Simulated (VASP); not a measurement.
Write the native input for VASP 6.6.1 that does the following.

| Item | Value |
| --- | --- |
| Task | single point |
| Functional | PBE |
| Potentials or basis | VASP PAW PBE potentials, release 64 (Li_sv, Al, O) |
| Cutoff | 750 eV |
| k mesh | 5 × 5 × 3 |
| Occupations | gaussian, width 0.2 eV |
| Spin | no spin polarisation |
| Dipole correction | no |
| Further INCAR settings | ALGO = Normal; EDIFF = 1e-06; NBANDS = 25 |

The structure of Li2AlO lies in POSCAR:

```
Li2AlO
1.0
    4.1889230057      0.0000000000      0.0000000000
    0.0000000000      4.1889230057      0.0000000000
    0.0000000000      0.0000000000      6.4685027841
Li Al O
4 2 2
Direct
    0.0000000000      0.5000000000      0.7181054662
    0.5000000000      0.0000000000      0.2818945338
    0.0000000000      0.0000000000      0.0000000000
    0.5000000000      0.5000000000      0.0000000000
    0.0000000000      0.5000000000      0.2873731603
    0.5000000000      0.0000000000      0.7126268397
    0.5000000000      0.0000000000     -0.0128748990
    0.0000000000      0.5000000000      1.0128748990
```

The cell was generated, and may not be a known phase.

One way to write it, as run:

INCAR

```
PREC = Accurate
ENCUT = 750
EDIFF = 1E-6
ISMEAR = 0
SIGMA = 0.2
LREAL = F
LASPH = T
NELM = 120
ALGO = Normal
ISIF = 2
LWAVE = F
LCHARG = F
GGA = PE
NBANDS = 25
GGA_COMPAT = F
```

KPOINTS

```
regular mesh
0
Gamma
  5 5 3
```

Potentials or basis: VASP PAW PBE potentials, release 64 (Li_sv, Al, O).

Launch:

```bash
$ cat potpaw_PBE.64/Li_sv/POTCAR potpaw_PBE.64/Al/POTCAR potpaw_PBE.64/O/POTCAR > POTCAR
$ mpirun -np 1 vasp_std > vasp.out
```

Results of the run:

```json
{
 "Pressure": "-0.1 GPa",
 "Largest force": "0.040 eV/Å",
 "Band gap on the k mesh": "zero (bands 15 and 16 overlap by 2.26 eV)"
}
```

It took 100 s on 1 thread of Intel Xeon 8481C, on a shared host, peak memory 0.3 GiB.
